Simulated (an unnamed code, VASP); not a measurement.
# TiTe in VASP and in the unnamed code

File INCAR:

```
PREC = Accurate
ENCUT = 500
EDIFF = 1E-6
ISMEAR = -1
SIGMA = 0.1
LREAL = F
LASPH = T
NELM = 200
ALGO = Normal
ISIF = 2
LWAVE = F
LCHARG = F
ISPIN = 2
MAGMOM = 2 0
LORBIT = 11
LMAXMIX = 4
GGA = PE
NBANDS = 20
GGA_COMPAT = F
```

File KPOINTS:

```
regular mesh
0
Gamma
  6 6 6
```

POSCAR

```
TiTe
1.0
    0.0000000000      3.1818299000      3.1818299000
    3.1818299000      0.0000000000      3.1818299000
    3.1818299000      3.1818299000      0.0000000000
Ti Te
1 1
Direct
    0.0000000000      0.0000000000      0.0000000000
    0.2500000000      0.2500000000      0.2500000000
```

Input for the unnamed code:

```yaml
crystal:
  lattice:
    - [0.0, 3.1818299, 3.1818299]
    - [3.1818299, 0.0, 3.1818299]
    - [3.1818299, 3.1818299, 0.0]
  atoms:
    - { symbol: Ti, position: [0.0, 0.0, 0.0], spin: 2.0 }
    - { symbol: Te, position: [0.25, 0.25, 0.25] }
kpoints:
  mp_grid: { grid: [6, 6, 6], shift: [0, 0, 0] }
  band_path:
    path:
      - [0.0, 0.0, 0.0]
      - [-0.5, -0.5, 0.0]
      - [-0.375, -0.375, 0.25]
      - [-0.375, 0.0, 0.375]
      - [0.0, 0.0, 0.0]
      - [0.0, 0.0, 0.5]
      - [-0.5, -0.25, 0.25]
      - [-0.5, -0.5, 0.0]
    npoints: 8
magnetization:
  spin_polarized: true
scf:
  occupations: { method: fermi_dirac }
  lower_state_search: "off"
  max_iter: 200
hamiltonian:
  pseudopotentials: { kind: paw }
  xc: pbe
basis:
  ecutwfc: 420
  fft_grid_basis: typed
output:
  forces: true
  stress: true
  eigenvalues: true
  bader: true
  populations: true
  elf: true
  write_potential: true
  volumetric_format: npy
  dos:
    e_range: [-12, 8]
    de: 0.05
    projected: { site_lists: { Te: [Te], Ti: [Ti] } }
checkpoint:
  read: saved_state
```

Alike in both runs: task single point; functional PBE; k mesh 6 × 6 × 6; collinear spin.

|  | VASP | unnamed code |
| --- | --- | --- |
| version | VASP 6.6.1 | unnamed code |
| potentials or method | VASP PAW PBE potentials, release 64 (Ti_sv, Te), cutoff 500 eV | PAW plane waves |
| occupations | fermi-dirac, width 0.1 eV | fermi-dirac |
| valence electrons in the cell | 18 | 28 |

|  | VASP | unnamed code | unnamed code less VASP |
| --- | --- | --- | --- |
| pressure (GPa) | 0.4 | 0.3 | -0.01 |
| net moment per atom (μB) | 0.99 | 0.99 | 0.000 |
| size of the moment on the site where the two differ most (μB) | 0.07 | 0.06 | -0.011 |

Site moments also hang on the region over which each program counts them. VASP's potentials hold 18 valence electrons a cell and the unnamed code's 28, so a difference there can come from the potentials and not from the codes. The unnamed code's warnings: stability check not made.

Spin-orbit coupling is off throughout.
